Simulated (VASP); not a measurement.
# BeNi (Pm-3m) in VASP: notebook

BeNi is run at these levels: LDA; tasks: single point.

All numbers are computed with VASP 6.6.1; they aren't measurements. Logs are shortened: lines on timing, memory, paths and dates and some standing lists are left out, and cuts for length are marked.

### Step 1. The cell of the first run

The structure is cubic, space group Pm-3m (No. 221). Conventional cell: a = 2.587 Å, b = 2.587 Å, c = 2.587 Å, α = 90.00°, β = 90.00°, γ = 90.00°. Be (site symmetry m-3m) has 8 Ni at 2.24 Å and 6 Be at 2.59 Å within 3.0 Å. Ni (site symmetry m-3m) has 8 Be at 2.24 Å and 6 Ni at 2.59 Å within 3.0 Å.

### Step 2. Single point, LDA, collinear spin, ferromagnetic start

The input, INCAR:

```
SYSTEM = BeNi
  PREC = Accurate
  ENCUT = 600
  EDIFF = 1E-6
  ISMEAR = 1
  SIGMA = 0.02
  LREAL = .False.
  LASPH = .True.
  NELM = 200
  ALGO = Normal
  ISIF = 2
  LWAVE = .False.
  LCHARG = .False.
  ISPIN = 2
  MAGMOM = 0.23 1.38
  LORBIT = 11
  NUPDOWN = 1.8
  LMAXMIX = 4
  GGA = CA
  NBANDS = 17
  GGA_COMPAT = .False.
```

The input, KPOINTS:

```
Automatic mesh
0
Gamma
  11 11 11
  0.5 0.5 0.5
```

The input, POSCAR:

```
BeNi
1.0
    2.5870000000      0.0000000000      0.0000000000
    0.0000000000      2.5870000000      0.0000000000
    0.0000000000      0.0000000000      2.5870000000
Be Ni
1 1
Direct
    0.0000000000      0.0000000000      0.0000000000
    0.5000000000      0.5000000000      0.5000000000
```

Potentials or basis: VASP PAW LDA potentials, release 64 (Be, Ni).

Run with:

```bash
$ cat potpaw_LDA.64/Be/POTCAR potpaw_LDA.64/Ni/POTCAR > POTCAR
$ mpirun -np 1 vasp_std > vasp.out
```

OUTCAR:

```text
SYSTEM = BeNi
   PREC = Accurate
   ENCUT = 600
   EDIFF = 1E-6
   ISMEAR = 1
   LREAL = .False.
   LASPH = .True.
   NELM = 200
   ISIF = 2
   ISPIN = 2
   LORBIT = 11
   NUPDOWN = 1.8
   GGA = CA

 ion  position               nearest neighbor table
   1  0.000  0.000  0.000-   2 2.24   2 2.24   2 2.24   2 2.24   2 2.24   2 2.24   2 2.24   2 2.24

   2  0.500  0.500  0.500-   1 2.24   1 2.24   1 2.24   1 2.24   1 2.24   1 2.24   1 2.24   1 2.24

  LATTYP: Found a simple cubic cell.
 ALAT       =     2.5870000000

  Lattice vectors:

 A1 = (   2.5870000000,   0.0000000000,   0.0000000000)
 A2 = (   0.0000000000,   2.5870000000,   0.0000000000)
 A3 = (   0.0000000000,   0.0000000000,   2.5870000000)

Analysis of symmetry for initial positions (statically):
=====================================================================
 Subroutine PRICEL returns:
 Original cell was already a primitive cell.

 Routine SETGRP: Setting up the symmetry group for a
 simple cubic supercell.

 Subroutine GETGRP returns: Found 48 space group operations
 (whereof 48 operations were pure point group operations)
 out of a pool of 48 trial point group operations.

The static configuration has the point symmetry O_h .

Analysis of symmetry for dynamics (positions and initial velocities):
=====================================================================
 Subroutine PRICEL returns:
 Original cell was already a primitive cell.

 Routine SETGRP: Setting up the symmetry group for a
 simple cubic supercell.

 Subroutine GETGRP returns: Found 48 space group operations
 (whereof 48 operations were pure point group operations)
 out of a pool of 48 trial point group operations.

The dynamic configuration has the point symmetry O_h .

Analysis of structural, dynamic, and magnetic symmetry:
=====================================================================
 Subroutine PRICEL returns:
 Original cell was already a primitive cell.

 Routine SETGRP: Setting up the symmetry group for a
 simple cubic supercell.

 Subroutine GETGRP returns: Found 48 space group operations
 (whereof 48 operations were pure point group operations)
 out of a pool of 48 trial point group operations.

The overall configuration has the point symmetry O_h .

 Subroutine INISYM returns: Found 48 space group operations
 (whereof 48 operations are pure point group operations),
 and found     1 'primitive' translations

[... 117 lines left out ...]
  Thomas-Fermi vector in A             =   2.566591
   LORBIT       =     11    0 simple, 1 ext, 2 COOP (PROOUT), +10 PAW based schemes
   GGA     = CA    functional components
   LHFCALC =     F    Hartree Fock is set to
   AEXX    =    0.0000 exact exchange contribution
   IVDW    =     0    specifies the selected vdW correction
   LEPSILON=     F    determine dielectric tensor
   LRPA    =     F    only Hartree local field effects (RPA)
 spin polarized calculation
 Methfessel and Paxton  Order N= 1 SIGMA  =   0.02
  energy-cutoff  :      600.00
  volume of cell :       17.31
 maximum number of plane-waves:       591
 NGX is ok and might be reduce to    24

 number of electron      12.0000004 magnetization       1.8000446

 Free energy of the ion-electron system (eV)
  ---------------------------------------------------
  ext. energy  EPLUGINS =         0.00000000
  ---------------------------------------------------
  free energy    TOTEN  =        -9.89235763 eV

  energy without entropy =       -9.89230567  energy(sigma->0) =       -9.89234031

 E-fermi :   7.3308     XC(G=0): -12.7646

 val. band max:       11.9610950244   @ k =   0.2273   0.2273   0.1364
 cond. band min:       7.3366030038   @ k =   0.5000   0.1364   0.1364
 fundamental gap:     -4.6244920206
 Fermi energy:        11.9660885305

 spin component 1

 k-point     1 :       0.0455    0.0455    0.0455
  band No.  band energies     occupation
      1      -1.5336      1.00000
      2       4.2315      1.00000
      3       4.2315      1.00000
      4       6.3430      1.00000
      5       6.3666      1.00000
      6       6.3666      1.00000
[... 459 lines left out ...]
      6       6.1586      1.00000
[... 9 lines left out ...]
     16      36.4734      0.00000
     17      40.1520      0.00000

 [... further k-points ...]

 spin component 2

 k-point     1 :       0.0455    0.0455    0.0455
  band No.  band energies     occupation
      1      -0.9085      1.00000
      2       5.3908      1.00000
      3       5.3908      1.00000
      4       7.4691     -0.00000
      5       7.4958     -0.00000
      6       7.4958     -0.00000
[... 459 lines left out ...]
      6       7.2797      1.00090
[... 9 lines left out ...]
     16      37.1449      0.00000
     17      40.8402      0.00000

 [... further k-points ...]

------------------------ aborting loop because EDIFF is reached ----------------------------------------

  FORCE on cell =-STRESS in cart. coord.  units (eV):
  Direction    XX          YY          ZZ          XY          YZ          ZX
  --------------------------------------------------------------------------------------
  -------------------------------------------------------------------------------------
  Total        1.2595975      1.2595975      1.2595975      0.0000000      0.0000000     -0.0000000
  in kB      116.5609526    116.5609526    116.5609526      0.0000000      0.0000000     -0.0000000
  external PRESSURE =     116.5609526 kB  Pullay stress =       0.0000000 kB

 VOLUME and BASIS-vectors are now :
 -----------------------------------------------------------------------------
  energy-cutoff  :      600.00
  volume of cell :       17.31
      direct lattice vectors                 reciprocal lattice vectors
     2.587000000  0.000000000  0.000000000     0.386548125  0.000000000  0.000000000
     0.000000000  2.587000000  0.000000000     0.000000000  0.386548125  0.000000000
     0.000000000  0.000000000  2.587000000     0.000000000  0.000000000  0.386548125

 POSITION                                       TOTAL-FORCE (eV/Angst)
 -----------------------------------------------------------------------------------
      0.00000      0.00000      0.00000         0.000000      0.000000      0.000000
      1.29350      1.29350      1.29350         0.000000      0.000000      0.000000
 -----------------------------------------------------------------------------------
    total drift:                                0.000000     -0.000000     -0.000000

  FREE ENERGIE OF THE ION-ELECTRON SYSTEM (eV)
  ---------------------------------------------------
  free  energy   TOTEN  =        -9.8923576321 eV

  energy  without entropy=       -9.8923056691  energy(sigma->0) =       -9.89234031

 total charge

# of ion       s       p       d       tot
------------------------------------------
    1        0.432   0.765   0.000   1.197
    2        0.543   0.693   8.261   9.498
--------------------------------------------------
tot          0.975   1.458   8.261  10.694

 magnetization (x)

# of ion       s       p       d       tot
------------------------------------------
    1        0.021   0.202   0.000   0.223
    2        0.049   0.212   1.127   1.388
--------------------------------------------------
tot          0.070   0.414   1.127   1.611
```

OSZICAR:

```text
N       E                     dE             d eps       ncg     rms          rms(c)
DAV:   1     0.418995534448E+02    0.41900E+02   -0.60260E+03  4008   0.974E+02
DAV:   2    -0.111480897355E+02   -0.53048E+02   -0.47452E+02  4164   0.180E+02
DAV:   3    -0.133944558168E+02   -0.22464E+01   -0.21926E+01  4531   0.373E+01
DAV:   4    -0.134107397472E+02   -0.16284E-01   -0.16276E-01  4548   0.299E+00
DAV:   5    -0.134109729122E+02   -0.23317E-03   -0.23315E-03  4670   0.370E-01    0.172E+01
DAV:   6    -0.133155263985E+02    0.95447E-01   -0.63164E+01  4877   0.100E+02    0.215E+01
DAV:   7    -0.991470167404E+01    0.34008E+01   -0.17747E+01  4971   0.481E+01    0.357E+00
DAV:   8    -0.992163785724E+01   -0.69362E-02   -0.16435E-01  4466   0.339E+00    0.157E+00
DAV:   9    -0.990141482744E+01    0.20223E-01   -0.14665E-02  5359   0.132E+00    0.748E-01
DAV:  10    -0.989413548077E+01    0.72793E-02   -0.10460E-02  5768   0.833E-01    0.288E-01
DAV:  11    -0.989234853090E+01    0.17869E-02   -0.15950E-03  5100   0.228E-01    0.165E-01
DAV:  12    -0.989236810146E+01   -0.19571E-04   -0.33062E-04  5453   0.227E-01    0.731E-02
DAV:  13    -0.989235855958E+01    0.95419E-05   -0.36073E-05  4628   0.391E-02    0.260E-02
DAV:  14    -0.989235763208E+01    0.92750E-06   -0.22460E-06  3748   0.145E-02
   1 F= -.98923576E+01 E0= -.98923403E+01  d E =-.519630E-04  mag=     1.8000
```

It took 48 s on 1 thread of Intel Xeon 8481C, shared host; peak memory 0.15 GiB.

Results:

```yaml
Free_energy: -9.8924 eV
Pressure: 11.7 GPa
Net_moment: 1.80 μB per cell
Site_moments: Be +0.22; Ni +1.39 μB
Valence_electrons_inside_the_program's_atomic_spheres: Be 1.20; Ni 9.50
```

Caveat: the cell stands under pressure; the total moment is fixed, so each spin has its own Fermi level and the state may be an excited one.

### Step 3. Single point, LDA, collinear spin, ferromagnetic start

The input, INCAR:

```
SYSTEM = BeNi
PREC     = Accurate       ! precision mode
ENCUT    = 600            ! plane-wave cutoff, eV
EDIFF    = 1E-6           ! SCF threshold, eV
ISMEAR   = 1              ! smearing method
SIGMA    = 0.02           ! smearing width, eV
LREAL    = .FALSE.        ! projectors in reciprocal space
LASPH    = .TRUE.         ! aspherical terms in the spheres
NELM     = 200            ! most SCF steps
ALGO     = Normal         ! electronic algorithm
ISIF     = 2              ! what is computed and relaxed
LWAVE    = .FALSE.        ! write WAVECAR
LCHARG   = .FALSE.        ! write CHGCAR
ISPIN    = 2              ! spin polarisation
MAGMOM   = 0.13 1.08      ! initial moments
LORBIT   = 11             ! projections on sites
NUPDOWN  = 1.3            ! fixed moment
LMAXMIX  = 4              ! l up to which the mixer works
GGA      = CA             ! functional
NBANDS   = 17             ! bands
GGA_COMPAT= .FALSE.
```

KPOINTS is that of step 2.

POSCAR is that of step 2.

Potentials or basis: VASP PAW LDA potentials, release 64 (Be, Ni).

Run with:

```bash
$ cat potpaw_LDA.64/Be/POTCAR potpaw_LDA.64/Ni/POTCAR > POTCAR
$ mpirun -np 1 vasp_std > vasp.out
```

Wall time 37 s (1 thread of Intel Xeon (Emerald Rapids), shared host); peak memory 0.15 GiB.

The run converged. Its results:

```yaml
Free_energy: -10.8369 eV
Pressure: 3.5 GPa
Net_moment: 1.30 μB per cell
Site_moments: Be +0.13; Ni +1.06 μB
Valence_electrons_inside_the_program's_atomic_spheres: Be 1.17; Ni 9.53
```

Caveat: the cell stands under pressure; the total moment is fixed, so each spin has its own Fermi level and the state may be an excited one.
